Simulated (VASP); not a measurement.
# Cd3Te5 (P-4m2) in VASP: single point with PBE

Aim: the single point of Cd3Te5 with PBE.

Program: VASP 6.6.1. These are calculated values, not measurements. Logs are shortened: lines on timing, memory, paths and dates and some standing lists are left out, and cuts for length are marked.

## 1. The cell of the first run

The structure is tetragonal, space group P-4m2 (No. 115). Conventional cell: a = 4.514 Å, b = 4.514 Å, c = 15.009 Å, α = 90.00°, β = 90.00°, γ = 90.00°. Within 3.7 Å of Cd (site symmetry 2mm) lie 4 Te at 2.85 to 2.87 Å. Within 3.7 Å of Cd (site symmetry -4m2) lie 4 Te at 2.84 Å. Within 3.8 Å of Te (site symmetry 2mm) lie 2 Cd at 2.87 Å and 2 Te at 3.20 Å. Within 3.7 Å of Te (site symmetry 2mm) lie 4 Cd at 2.84 to 2.85 Å. Te (site symmetry -4m2) has 4 Te at 3.20 Å within 4.2 Å.

## 2. Single point, PBE

Contents of INCAR:

```
PREC = Accurate
ENCUT = 500
EDIFF = 1E-6
ISMEAR = 0
SIGMA = 0.1
LREAL = F
LASPH = T
NELM = 120
ALGO = Normal
ISIF = 2
LWAVE = F
LCHARG = T
GGA = PE
LELF = T
LVHAR = T
NBANDS = 43
GGA_COMPAT = F
```

Contents of KPOINTS:

```
regular mesh
0
Gamma
  4 4 1
```

Contents of POSCAR:

```
Cd3Te5
1.0
    4.5139930639      0.0000000000      0.0000000000
    0.0000000000      4.5139930639      0.0000000000
    0.0000000000      0.0000000000     15.0094295258
Cd Te
3 5
Direct
    0.5000000000      0.5000000000      0.2308107970
    0.5000000000      0.5000000000      0.7691892030
    0.0000000000      0.0000000000      0.0000000000
    0.5000000000      0.0000000000      0.3489489683
    0.0000000000      0.5000000000      0.1153331953
    1.0000000000      0.5000000000      0.6510510317
    0.5000000000      0.0000000000      0.8846668047
    1.0000000000      0.0000000000      0.5000000000
```

Potentials or basis: VASP PAW PBE potentials, release 64 (Cd, Te).

Started as:

```bash
$ cat potpaw_PBE.64/Cd/POTCAR potpaw_PBE.64/Te/POTCAR > POTCAR
$ mpirun -np 1 vasp_std > vasp.out
```

OUTCAR:

```text
PREC = Accurate
   ENCUT = 500
   EDIFF = 1E-6
   ISMEAR = 0
   LREAL = F
   LASPH = T
   NELM = 120
   ISIF = 2
   GGA = PE

 ion  position               nearest neighbor table
   1  0.500  0.500  0.231-   5 2.85   5 2.85   4 2.87   4 2.87
   2  0.500  0.500  0.769-   7 2.85   7 2.85   6 2.87   6 2.87
   3  0.000  0.000  0.000-   5 2.84   7 2.84   5 2.84   7 2.84
   4  0.500  0.000  0.349-   1 2.87   1 2.87   8 3.20   8 3.20
   5  0.000  0.500  0.115-   3 2.84   3 2.84   1 2.85   1 2.85
   6  0.000  0.500  0.651-   2 2.87   2 2.87   8 3.20   8 3.20
   7  0.500  0.000  0.885-   3 2.84   3 2.84   2 2.85   2 2.85
   8  0.000  0.000  0.500-   4 3.20   6 3.20   6 3.20   4 3.20

  LATTYP: Found a simple tetragonal cell.
 ALAT       =     4.5139930639
 C/A-ratio  =     3.3250891867

  Lattice vectors:

 A1 = (   4.5139930639,   0.0000000000,   0.0000000000)
 A2 = (   0.0000000000,   4.5139930639,   0.0000000000)
 A3 = (   0.0000000000,   0.0000000000,  15.0094295258)

Analysis of symmetry for initial positions (statically):
=====================================================================
 Subroutine PRICEL returns:
 Original cell was already a primitive cell.

 Routine SETGRP: Setting up the symmetry group for a
 simple tetragonal supercell.

 Subroutine GETGRP returns: Found  8 space group operations
 (whereof  8 operations were pure point group operations)
 out of a pool of 16 trial point group operations.

The static configuration has the point symmetry D_2d.

Analysis of symmetry for dynamics (positions and initial velocities):
=====================================================================
 Subroutine PRICEL returns:
 Original cell was already a primitive cell.

 Routine SETGRP: Setting up the symmetry group for a
 simple tetragonal supercell.

 Subroutine GETGRP returns: Found  8 space group operations
 (whereof  8 operations were pure point group operations)
 out of a pool of 16 trial point group operations.

The dynamic configuration has the point symmetry D_2d.

 Subroutine INISYM returns: Found  8 space group operations
 (whereof  8 operations are pure point group operations),
 and found     1 'primitive' translations

----------------------------------------------------------------------------------------

                                     Primitive cell

  volume of cell :     305.8341

  direct lattice vectors                    reciprocal lattice vectors
     4.513993064  0.000000000  0.000000000     0.221533349  0.000000000  0.000000000
     0.000000000  4.513993064  0.000000000     0.000000000  0.221533349  0.000000000
     0.000000000  0.000000000 15.009429526     0.000000000  0.000000000  0.066624784

  length of vectors
     4.513993064  4.513993064 15.009429526     0.221533349  0.221533349  0.066624784

  position of ions in fractional coordinates (direct lattice)
     0.500000000  0.500000000  0.230810797
     0.500000000  0.500000000  0.769189203
     0.000000000  0.000000000  0.000000000
     0.500000000  0.000000000  0.348948968
     0.000000000  0.500000000  0.115333195
     0.000000000  0.500000000  0.651051032
     0.500000000  0.000000000  0.884666805
     0.000000000  0.000000000  0.500000000

  ion indices of the primitive-cell ions
   primitive index   ion index
                 1           1
                 2           2
                 3           3
                 4           4
                 5           5
                 6           6
                 7           7
                 8           8

----------------------------------------------------------------------------------------

 KPOINTS: regular mesh

Automatic generation of k-mesh.
 Grid dimensions read from file:
 generate k-points for:    4    4    1

 Generating k-lattice:

  Cartesian coordinates                     Fractional coordinates (reciprocal lattice)
     0.055383337  0.000000000  0.000000000     0.250000000  0.000000000  0.000000000
     0.000000000  0.055383337  0.000000000     0.000000000  0.250000000  0.000000000
     0.000000000  0.000000000  0.066624784     0.000000000  0.000000000  1.000000000

  Length of vectors
     0.055383337  0.055383337  0.066624784

  Shift w.r.t. Gamma in fractional coordinates (k-lattice)
     0.000000000  0.000000000  0.000000000

 Subroutine IBZKPT returns following result:
 ===========================================

 Found      6 irreducible k-points:

 Following reciprocal coordinates:
            Coordinates               Weight
  0.000000  0.000000  0.000000      1.000000
  0.250000  0.000000  0.000000      4.000000
  0.500000  0.000000  0.000000      2.000000
  0.250000  0.250000  0.000000      4.000000
  0.500000  0.250000  0.000000      4.000000
  0.500000  0.500000  0.000000      1.000000
   k-points           NKPTS =      6   k-points in BZ     NKDIM =      6   number of bands    NBANDS=     43
   number of dos      NEDOS =    301   number of ions     NIONS =      8
   total plane-waves  NPLWV = 145152
   dimension x,y,z NGX =    36 NGY =   36 NGZ =  112
   dimension x,y,z NGXF=    72 NGYF=   72 NGZF=  224
   ions per type =               3   5
   NGX,Y,Z   is equivalent  to a cutoff of  13.26, 13.26, 12.41 a.u.
   NGXF,Y,Z  is equivalent  to a cutoff of  26.52, 26.52, 24.81 a.u.
 SYSTEM =  unknown system
   PREC   = accura    normal or accurate (medium, high low for compatibility)
   ISTART =      0    job   : 0-new  1-cont  2-samecut
   ICHARG =      2    charge: 1-file 2-atom 10-const
   ISPIN  =      1    spin polarized calculation?
   LNONCOLLINEAR =      F non collinear calculations
   LSORBIT =      F    spin-orbit coupling
   LASPH  =      T    aspherical Exc in radial PAW
   ENCUT  =  500.0 eV  36.75 Ry    6.06 a.u.   8.23  8.23 27.37*2*pi/ulx,y,z
   NELM   =    120;   NELMIN=  2; NELMDL= -5     # of ELM steps
   EDIFF  = 0.1E-05   stopping-criterion for ELM
   LREAL  =      F    real-space projection
[... 7 lines left out ...]
   TEBEG  =    0.0;   TEEND  =   0.0 temperature during run
   PSTRESS=    0.0 pullay stress
   NELECT =      66.0000    total number of electrons
   NUPDOWN=      -1.0000    fix difference up-down
   EMIN   =  10.00;   EMAX   =-10.00  energy-range for DOS
   EFERMI =   0.00;   METHOD = LEGACY
   ISMEAR =     0;   SIGMA  =   0.10  broadening in eV -4-tet -1-fermi 0-gaus
   EFERMI_NEDOS =   21; number of points for ismear=-14 and -15
   IALGO  =     38    algorithm
   IMIX   =      4    mixing-type and parameters
     AMIX     =   0.40;   BMIX     =  1.00
     AMIX_MAG =   1.60;   BMIX_MAG =  1.00
  volume/ion in A,a.u.               =      38.23       257.98
  Fermi-wavevector in a.u.,A,eV,Ry     =   0.981961  1.855637 13.119377  0.964247
  Thomas-Fermi vector in A             =   2.113007
   LORBIT       =      0    0 simple, 1 ext, 2 COOP (PROOUT), +10 PAW based schemes
   GGA     = PE    functional components
   LHFCALC =     F    Hartree Fock is set to
   AEXX    =    0.0000 exact exchange contribution
   IVDW    =     0    specifies the selected vdW correction
   LEPSILON=     F    determine dielectric tensor
   LRPA    =     F    only Hartree local field effects (RPA)
 non-spin polarized calculation
 Gauss-broadening in eV      SIGMA  =   0.10
  energy-cutoff  :      500.00
  volume of cell :      305.83
 maximum number of plane-waves:      7784
 NGX is ok and might be reduce to    36

 number of electron      66.0000014 magnetization

 Free energy of the ion-electron system (eV)
  ---------------------------------------------------
  ext. energy  EPLUGINS =         0.00000000
  ---------------------------------------------------
  free energy    TOTEN  =       -19.05062009 eV

  energy without entropy =      -19.00909798  energy(sigma->0) =      -19.02985904

 E-fermi :   2.6509     XC(G=0):  -8.1786

 val. band max:        2.5846153582   @ k =   0.2500   0.2500   0.0000
 cond. band min:       2.7012087781   @ k =   0.2500   0.2500   0.0000
 fundamental gap:      0.1165934200
 Fermi energy:         2.6509050987

 k-point     1 :       0.0000    0.0000    0.0000
  band No.  band energies     occupation
      1      -9.4390      2.00000
      2      -8.7646      2.00000
      3      -8.6328      2.00000
      4      -8.4017      2.00000
      5      -7.2627      2.00000
      6      -6.0430      2.00000
[... 35 lines left out ...]
     42       7.1074      0.00000
     43       7.3397      0.00000

 k-point     2 :       0.2500    0.0000    0.0000
  band No.  band energies     occupation
      1      -9.2530      2.00000
      2      -8.6612      2.00000
      3      -8.5491      2.00000
      4      -8.3696      2.00000
      5      -7.3701      2.00000
      6      -6.0319      2.00000
[... 35 lines left out ...]
     42       7.4132      0.00000
     43       7.5800      0.00000

 k-point     3 :       0.5000    0.0000    0.0000
  band No.  band energies     occupation
      1      -9.0213      2.00000
      2      -8.5129      2.00000
      3      -8.5122      2.00000
      4      -8.3223      2.00000
      5      -7.5435      2.00000
      6      -6.0227      2.00000
[... 35 lines left out ...]
     42       7.2435      0.00000
     43       7.5420      0.00000

 k-point     4 :       0.2500    0.2500    0.0000
  band No.  band energies     occupation
      1      -9.0481      2.00000
      2      -8.5696      2.00000
      3      -8.4833      2.00000
      4      -8.3208      2.00000
      5      -7.4876      2.00000
      6      -6.0044      2.00000
[... 35 lines left out ...]
     42       7.0976      0.00000
     43       7.5510      0.00000

 k-point     5 :       0.5000    0.2500    0.0000
  band No.  band energies     occupation
      1      -8.7731      2.00000
      2      -8.4502      2.00000
      3      -8.4498      2.00000
      4      -8.2573      2.00000
      5      -7.6935      2.00000
      6      -5.9945      2.00000
[... 35 lines left out ...]
     42       7.2695      0.00000
     43       8.0381      0.00000

 k-point     6 :       0.5000    0.5000    0.0000
  band No.  band energies     occupation
      1      -8.3879      2.00000
      2      -8.3879      2.00000
      3      -8.1933      2.00000
      4      -8.1933      2.00000
      5      -8.1820      2.00000
      6      -5.9596      2.00000
[... 35 lines left out ...]
     42       6.2439      0.00000
     43       7.3212      0.00000

------------------------ aborting loop because EDIFF is reached ----------------------------------------

  FORCE on cell =-STRESS in cart. coord.  units (eV):
  Direction    XX          YY          ZZ          XY          YZ          ZX
  --------------------------------------------------------------------------------------
  -------------------------------------------------------------------------------------
  Total        0.2861982      0.2861982     -0.2695316      0.0000000      0.0000000     -0.0000000
  in kB        1.4993103      1.4993103     -1.4119989      0.0000000      0.0000000     -0.0000000
  external PRESSURE =       0.5288739 kB  Pullay stress =       0.0000000 kB

 VOLUME and BASIS-vectors are now :
 -----------------------------------------------------------------------------
  energy-cutoff  :      500.00
  volume of cell :      305.83
      direct lattice vectors                 reciprocal lattice vectors
     4.513993064  0.000000000  0.000000000     0.221533349  0.000000000  0.000000000
     0.000000000  4.513993064  0.000000000     0.000000000  0.221533349  0.000000000
     0.000000000  0.000000000 15.009429526     0.000000000  0.000000000  0.066624784

 POSITION                                       TOTAL-FORCE (eV/Angst)
 -----------------------------------------------------------------------------------
      2.25700      2.25700      3.46434        -0.000000      0.000000      0.006789
      2.25700      2.25700     11.54509         0.000000      0.000000     -0.006789
      0.00000      0.00000      0.00000         0.000000      0.000000      0.000000
      2.25700      0.00000      5.23752         0.000000      0.000000      0.054204
      0.00000      2.25700      1.73109         0.000000      0.000000     -0.019983
      0.00000      2.25700      9.77190         0.000000      0.000000     -0.054204
      2.25700      0.00000     13.27834         0.000000     -0.000000      0.019983
      0.00000      0.00000      7.50471         0.000000     -0.000000      0.000000
 -----------------------------------------------------------------------------------
    total drift:                                0.000000      0.000000      0.000000

  FREE ENERGIE OF THE ION-ELECTRON SYSTEM (eV)
  ---------------------------------------------------
  free  energy   TOTEN  =       -19.0506200943 eV

  energy  without entropy=      -19.0090979771  energy(sigma->0) =      -19.02985904
```

Wall time 85 s (1 thread of Intel Xeon 8481C, shared host); peak memory 0.4 GiB.

What came out:

- Free energy: -19.0506 eV
- Pressure: 0.1 GPa
- Largest force: 0.054 eV/Å
- Band gap on the k mesh: zero (bands 33 and 34 overlap by 0.34 eV)

Forces on the atoms (eV/Å):
```
Cd   0.000  0.000  0.007
Cd   0.000  0.000 -0.007
Cd   0.000  0.000  0.000
Te   0.000  0.000  0.054
Te   0.000  0.000 -0.020
Te   0.000  0.000 -0.054
Te   0.000  0.000  0.020
Te   0.000  0.000  0.000
```

Levels at points of the mesh, in eV from the Fermi level:
```csv
k point,band 30,band 31,band 32,band 33,band 34,band 35,band 36,band 37
"(0.00, 0.00, 0.00)",-1.48,-0.66,-0.66,0.12,0.47,0.47,1.07,2.30
"(0.50, 0.00, 0.00)",-1.10,-1.09,-1.08,-0.36,0.46,0.59,1.96,2.13
"(0.50, 0.50, 0.00)",-2.45,-2.45,-1.58,-0.22,-0.22,1.18,1.88,2.50
```

Caveat: the k points lie up to 0.42 Å⁻¹ apart; semilocal functionals underestimate gaps, and a narrow one can read as zero; spin-orbit coupling is left out, which moves the levels of the heavy elements.

The gap in the log of VASP goes by the Fermi energy; the results here count the filled bands.